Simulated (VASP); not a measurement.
# GaN (P1) in VASP: single point with r2SCAN

Aim: the single point of GaN with r2SCAN.

Everything below comes from runs of VASP 6.6.1. Logs are shortened: lines on timing, memory, paths and dates and some standing lists are left out, and cuts for length are marked.

**1. The cell of the first run**

The typed cell holds 4 atoms: a = 3.156 Å, b = 3.166 Å, c = 5.212 Å, α = 90.22°, β = 91.46°, γ = 119.83°.

**2. Single point, r2SCAN (atoms moved at random and the cell strained at random)**

POSCAR reads:

```
GaN
1.0
    3.1553650146      0.0014314172     -0.0405025966
   -1.5764428636      2.7459478036     -0.0059539105
   -0.0659574663     -0.0492763001      5.2117084789
Ga N
2 2
Direct
    0.2816331752      0.5612246167      0.9729817819
    0.7365347578      0.4211405786      0.5193952544
    0.2731249014      0.6793740241      0.4007545439
    0.7087071656      0.3382607806      0.8568684198
```

INCAR.step1 reads:

```
PREC     = Accurate       # precision mode
ENCUT    = 520            # plane-wave cutoff, eV
ISMEAR   = 0              # smearing method
SIGMA    = 0.05           # smearing width, eV
LREAL    = F              # projectors in reciprocal space
LASPH    = T              # aspherical terms in the spheres
NELM     = 80             # most SCF steps
NBANDS   = 26             # bands
GGA      = PE             # functional
ALGO     = Normal         # electronic algorithm
EDIFF    = 1E-4           # SCF threshold, eV
LWAVE    = T              # write WAVECAR
LCHARG   = F              # write CHGCAR
```

INCAR.step2 reads:

```
PREC     = Accurate       # precision mode
ENCUT    = 520            # plane-wave cutoff, eV
EDIFF    = 1E-6           # SCF threshold, eV
ISMEAR   = 0              # smearing method
SIGMA    = 0.05           # smearing width, eV
LREAL    = F              # projectors in reciprocal space
LASPH    = T              # aspherical terms in the spheres
NELM     = 80             # most SCF steps
ALGO     = Normal         # electronic algorithm
ISIF     = 2              # what is computed and relaxed
LWAVE    = F              # write WAVECAR
LCHARG   = F              # write CHGCAR
METAGGA  = R2SCAN         # meta-GGA
LMIXTAU  = T            
NBANDS   = 26             # bands
ISTART   = 1
```

KPOINTS reads:

```
regular mesh
0
Gamma
  12 12 6
```

Potentials or basis: VASP PAW PBE potentials, release 64 (Ga_d, N).

Launch:

```
$ cat potpaw_PBE.64/Ga_d/POTCAR potpaw_PBE.64/N/POTCAR > POTCAR
$ cp INCAR.step1 INCAR
$ mpirun -np 1 vasp_std > vasp.out
$ cp INCAR.step2 INCAR
$ mpirun -np 1 vasp_std > vasp.out
```

OUTCAR:

```text
PREC = Accurate
   ENCUT = 520
   EDIFF = 1E-6
   ISMEAR = 0
   LREAL = F
   LASPH = T
   NELM = 80
   ISIF = 2
   METAGGA = R2SCAN
   ISTART = 1

 ion  position               nearest neighbor table
   1  0.282  0.561  0.973-   4 1.67   4 1.91   4 2.23   3 2.26   2 2.79
   2  0.737  0.421  0.519-   3 1.61   4 1.78   3 2.08   3 2.14   1 2.79
   3  0.273  0.679  0.401-   2 1.61   2 2.08   2 2.14   1 2.26
   4  0.709  0.338  0.857-   1 1.67   2 1.78   1 1.91   1 2.23

  LATTYP: Found a triclinic cell.
 ALAT       =     3.1691080683
 B/A-ratio  =     2.3474568125
 C/A-ratio  =     0.9991129880
 COS(alpha) =     0.0009727395
 COS(beta)  =     0.5038056567
 COS(gamma) =     0.6171293948

  Lattice vectors:

 A1 = (  -1.5789221510,  -2.7473792208,   0.0464565071)
 A2 = (  -4.6683296993,  -2.6995343379,  -5.1247493752)
 A3 = (   1.5764428636,  -2.7459478036,   0.0059539105)

Analysis of symmetry for initial positions (statically):
=====================================================================
 Subroutine PRICEL returns:
 Original cell was already a primitive cell.

 Routine SETGRP: Setting up the symmetry group for a
 triclinic supercell.

 Subroutine GETGRP returns: Found  1 space group operations
 (whereof  1 operations were pure point group operations)
 out of a pool of  2 trial point group operations.

The static configuration has the point symmetry C_1 .

Analysis of symmetry for dynamics (positions and initial velocities):
=====================================================================
 Subroutine PRICEL returns:
 Original cell was already a primitive cell.

 Routine SETGRP: Setting up the symmetry group for a
 triclinic supercell.

 Subroutine GETGRP returns: Found  1 space group operations
 (whereof  1 operations were pure point group operations)
 out of a pool of  2 trial point group operations.

The dynamic configuration has the point symmetry C_1 .

 Subroutine INISYM returns: Found  1 space group operations
 (whereof  1 operations are pure point group operations),
 and found     1 'primitive' translations

----------------------------------------------------------------------------------------

                                     Primitive cell

  volume of cell :      45.1570

  direct lattice vectors                    reciprocal lattice vectors
     3.155365015  0.001431417 -0.040502597     0.316911568  0.181950692  0.005731046
[... 84 lines left out ...]
   ISPIN  =      1    spin polarized calculation?
   LNONCOLLINEAR =      F non collinear calculations
   LSORBIT =      F    spin-orbit coupling
   LASPH  =      T    aspherical Exc in radial PAW
   ENCUT  =  520.0 eV  38.22 Ry    6.18 a.u.   5.87  5.89  9.69*2*pi/ulx,y,z
   NELM   =     80;   NELMIN=  2; NELMDL=  0     # of ELM steps
   EDIFF  = 0.1E-05   stopping-criterion for ELM
   LREAL  =      F    real-space projection
   EDIFFG = 0.1E-04   stopping-criterion for IOM
   NSW    =      0    number of steps for IOM
   IBRION =     -1    ionic relax: 0-MD 1-quasi-New 2-CG
   NFREE  =      0    steps in history (QN), initial steepest desc. (CG)
   ISIF   =      2    stress and relaxation
   ISYM   =      2    0-nonsym 1-usesym 2-fastsym
   POTIM  = 0.5000    time-step for ionic-motion
   TEBEG  =    0.0;   TEEND  =   0.0 temperature during run
   PSTRESS=    0.0 pullay stress
   NELECT =      36.0000    total number of electrons
   NUPDOWN=      -1.0000    fix difference up-down
   EMIN   =  10.00;   EMAX   =-10.00  energy-range for DOS
   EFERMI =   0.00;   METHOD = LEGACY
   ISMEAR =     0;   SIGMA  =   0.05  broadening in eV -4-tet -1-fermi 0-gaus
   EFERMI_NEDOS =   21; number of points for ismear=-14 and -15
   IALGO  =     38    algorithm
   IMIX   =      4    mixing-type and parameters
     AMIX     =   0.40;   BMIX     =  1.00
     AMIX_MAG =   1.60;   BMIX_MAG =  1.00
  volume/ion in A,a.u.               =      11.29        76.18
  Fermi-wavevector in a.u.,A,eV,Ry     =   1.517984  2.868574 31.351571  2.304275
  Thomas-Fermi vector in A             =   2.627166
   LORBIT       =      0    0 simple, 1 ext, 2 COOP (PROOUT), +10 PAW based schemes
   METAGGA = R2SCAN    functional components
   LHFCALC =     F    Hartree Fock is set to
   AEXX    =    0.0000 exact exchange contribution
   IVDW    =     0    specifies the selected vdW correction
   LEPSILON=     F    determine dielectric tensor
   LRPA    =     F    only Hartree local field effects (RPA)
 non-spin polarized calculation
 Gauss-broadening in eV      SIGMA  =   0.05
  energy-cutoff  :      520.00
  volume of cell :       45.16
 maximum number of plane-waves:      1230
   NGX = 11   NGY = 11   NGZ = 19

 number of electron      36.0000000 magnetization

 Free energy of the ion-electron system (eV)
  ---------------------------------------------------
  ext. energy  EPLUGINS =         0.00000000
  ---------------------------------------------------
  free energy    TOTEN  =       -40.84322111 eV

  energy without entropy =      -40.84322111  energy(sigma->0) =      -40.84322111

 E-fermi :   6.1230     XC(G=0): -12.6513

 val. band max:        5.9125228281   @ k =   0.0000  -0.0000   0.1667
 cond. band min:       7.3255326663   @ k =   0.0000   0.0000   0.0000
 fundamental gap:      1.4130098382
 Fermi energy:         6.1230212112

 k-point     1 :       0.0000    0.0000    0.0000
  band No.  band energies     occupation
      1     -12.8252      2.00000
      2     -11.0695      2.00000
      3      -9.4970      2.00000
      4      -9.3592      2.00000
      5      -9.1719      2.00000
      6      -9.1390      2.00000
[... 685 lines left out ...]
     25      17.9607      0.00000
     26      19.2291      0.00000

 [... further k-points ...]
[... 5 lines left out ...]
  --------------------------------------------------------------------------------------
  -------------------------------------------------------------------------------------
  Total       14.4586907      2.1231515      6.6625659      7.8770297     -1.6284994     -0.8970735
  in kB      512.9962040     75.3296875    236.3886942    279.4780268    -57.7793665    -31.8282815
  external PRESSURE =     274.9048619 kB  Pullay stress =       0.0000000 kB

 VOLUME and BASIS-vectors are now :
 -----------------------------------------------------------------------------
  energy-cutoff  :      520.00
  volume of cell :       45.16
      direct lattice vectors                 reciprocal lattice vectors
     3.155365015  0.001431417 -0.040502597     0.316911568  0.181950692  0.005731046
    -1.576442864  2.745947804 -0.005953911    -0.000121007  0.364110973  0.003441110
    -0.065957466 -0.049276300  5.211708479     0.002462728  0.001829987  0.191924129

 POSITION                                       TOTAL-FORCE (eV/Angst)
 -----------------------------------------------------------------------------------
     -0.06026      1.49355      5.05615         4.551532      3.504612      4.331121
      1.62587      1.13189      2.67460        -7.941003     -4.446523     -1.544736
     -0.23562      1.84617      2.07351         8.412585      4.091084     -4.791151
      1.64646      0.88764      4.43503        -5.023114     -3.149173      2.004767
 -----------------------------------------------------------------------------------
    total drift:                               -0.002737      0.026647      0.015033

  FREE ENERGIE OF THE ION-ELECTRON SYSTEM (eV)
  ---------------------------------------------------
  free  energy   TOTEN  =       -40.8432211063 eV

  energy  without entropy=      -40.8432211063  energy(sigma->0) =      -40.84322111
```

OUTCAR.step1:

```text
PREC = Accurate
   ENCUT = 520
   ISMEAR = 0
   LREAL = F
[... 929 lines left out ...]
     -0.06026      1.49355      5.05615         4.439917      3.362199      4.244831
      1.62587      1.13189      2.67460        -7.715045     -4.295736     -1.488073
     -0.23562      1.84617      2.07351         8.142358      4.004386     -4.694863
      1.64646      0.88764      4.43503        -4.867230     -3.070849      1.938106
 -----------------------------------------------------------------------------------
    total drift:                               -0.003719     -0.000313      0.000035

  FREE ENERGIE OF THE ION-ELECTRON SYSTEM (eV)
  ---------------------------------------------------
  free  energy   TOTEN  =       -21.4089382075 eV

  energy  without entropy=      -21.4089382075  energy(sigma->0) =      -21.40893821
```

OSZICAR.step1:

```text
N       E                     dE             d eps       ncg     rms          rms(c)
DAV:   1     0.287941218979E+03    0.28794E+03   -0.17686E+04 24646   0.260E+03
DAV:   2     0.109691569269E+02   -0.27697E+03   -0.26092E+03 24568   0.493E+02
DAV:   3    -0.252244474400E+02   -0.36194E+02   -0.35673E+02 26804   0.147E+02
DAV:   4    -0.264465594572E+02   -0.12221E+01   -0.12175E+01 26310   0.290E+01
DAV:   5    -0.264739823976E+02   -0.27423E-01   -0.27396E-01 28004   0.424E+00    0.123E+01
DAV:   6    -0.213133130647E+02    0.51607E+01   -0.13618E+01 36680   0.730E+01    0.355E+00
DAV:   7    -0.214450577259E+02   -0.13174E+00   -0.21205E+00 24088   0.110E+01    0.296E+00
DAV:   8    -0.214135721641E+02    0.31486E-01   -0.10049E-01 36792   0.468E+00    0.943E-01
DAV:   9    -0.214087136382E+02    0.48585E-02   -0.24938E-02 31548   0.275E+00    0.330E-01
DAV:  10    -0.214086632496E+02    0.50389E-04   -0.42631E-03 31746   0.819E-01    0.129E-01
DAV:  11    -0.214089648777E+02   -0.30163E-03   -0.10285E-03 24708   0.230E-01    0.872E-02
DAV:  12    -0.214089382075E+02    0.26670E-04   -0.86284E-05 13054   0.164E-01
   1 F= -.21408938E+02 E0= -.21408938E+02  d E =-.245203E-12
```

Wall time 31 min (1 thread of AMD EPYC 7R43 (Zen 3), shared host); peak memory 0.45 GiB.

Results:

- Free energy: -40.8432 eV
- Pressure: 27.5 GPa
- Largest force: 10.510 eV/Å
- Band gap on the k mesh: 1.41 eV, direct

Forces on the atoms (eV/Å):
```
Ga   4.552  3.505  4.331
Ga  -7.941 -4.447 -1.545
N    8.413  4.091 -4.791
N   -5.023 -3.149  2.005
```

Levels at points of the mesh, in eV from the valence-band top:
```tsv
k point	band 16	band 17	band 18	band 19	band 20	band 21
(0.00, 0.00, 0.00)	-1.00	-0.52	0.00	1.41	4.35	7.83
(0.50, 0.00, 0.00)	-3.56	-3.38	-1.50	4.54	5.58	6.61
(0.00, 0.50, 0.00)	-4.17	-2.23	-1.52	3.89	4.99	5.66
(0.50, 0.50, 0.00)	-3.50	-2.21	-1.32	3.56	4.20	5.38
(0.00, 0.00, 0.50)	-1.56	-1.06	0.00	3.51	4.47	6.60
(0.50, 0.00, 0.50)	-3.21	-1.87	-1.80	3.21	3.99	7.72
(0.00, 0.50, 0.50)	-3.04	-2.27	-1.55	3.49	4.02	6.57
(0.50, 0.50, 0.50)	-3.09	-2.38	-1.60	3.92	4.17	6.09
```

Caveat: the cell differs from its parent crystal (atoms moved at random and the cell strained at random); the PAW data sets were made with another functional, which shifts forces and pressure a little. A k mesh can miss the band edges.
